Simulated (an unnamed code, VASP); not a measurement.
**NbC in VASP and in the unnamed code**

INCAR

```
SYSTEM = NbC
ALGO = Normal
EDIFF = 1E-6
ENCUT = 600
GGA = RP
GGA_COMPAT = .False.
ISIF = 2
ISMEAR = -1
LASPH = .True.
LCHARG = .False.
LREAL = .False.
LWAVE = .False.
NBANDS = 16
NELM = 120
PREC = Accurate
SIGMA = 0.05
```

Contents of KPOINTS:

```
k-points
0
Gamma
  10 10 10
  0 0 0
```

POSCAR

```
NbC
1.0
    0.0000000000      2.2345500000      2.2345500000
    2.2345500000      0.0000000000      2.2345500000
    2.2345500000      2.2345500000      0.0000000000
Nb C
1 1
Direct
    0.0000000000      0.0000000000      0.0000000000
    0.5000000000      0.5000000000      0.5000000000
```

The input input.yaml:

```yaml
crystal:
  lattice:
    - [0.0, 2.23455, 2.23455]
    - [2.23455, 0.0, 2.23455]
    - [2.23455, 2.23455, 0.0]
  atoms:
    - { symbol: Nb, position: [0.0, 0.0, 0.0] }
    - { symbol: C, position: [0.5, 0.5, 0.5] }
kpoints:
  mp_grid: { grid: [10, 10, 10] }
  band_path:
    path:
      - [0.0, 0.0, 0.0]
      - [0.5, 0.0, 0.5]
      - [0.5, 0.25, 0.75]
      - [0.375, 0.375, 0.75]
      - [0.0, 0.0, 0.0]
      - [0.5, 0.5, 0.5]
      - [0.625, 0.25, 0.625]
      - [0.5, 0.25, 0.75]
    npoints: 8
scf:
  occupations: { method: fermi_dirac, width: 0.05 }
hamiltonian:
  xc: rpbe
  pseudopotentials: { kind: all_electron, lapw: { basis_error: 0.001 } }
output:
  forces: true
  stress: true
  eigenvalues: true
```

Alike in both runs: functional RPBE; k mesh 10 × 10 × 10; occupations fermi-dirac, width 0.05 eV; no spin polarisation.

|  | VASP | unnamed code |
| --- | --- | --- |
| version | VASP 6.6.1 | unnamed code |
| potentials or method | VASP PAW PBE potentials, release 64 (Nb_sv, C), cutoff 600 eV | all-electron LAPW, scalar-relativistic |
| task | single point | band structure |

VASP gave:

```
gap on the k mesh at the Fermi level (eV) : none
pressure (GPa)                            : 6.2
```

Which values does the unnamed code return?

gap on the k mesh at the Fermi level (eV): none; pressure (GPa): 6.9.

VASP's potentials were made for PBE, not for RPBE. A gap of «none» marks a metal or a gap that the smearing closes. The unnamed code ran all-electron here, and VASP with PAW potentials.

Time and hardware:

|  | VASP | unnamed code |
| --- | --- | --- |
| wall time | not given | 12 s |
| run on | 1 core | 1 thread |
| processor | Intel Xeon 6975P-C (Granite Rapids) | Arm Neoverse V1 |
| launch command | `mpirun -np 1 vasp_std > vasp.out` | `dft run input.yaml --threads 1 --pin off --max-ram 3072MiB --backend cpu --events-out ev --progress --plain --runs-dir out` |

Each time is that of a single run on a host shared with other jobs, which can slow it. A run may also have computed things that aren't shown. The unnamed code was a development build. These times show the scale of the cost.
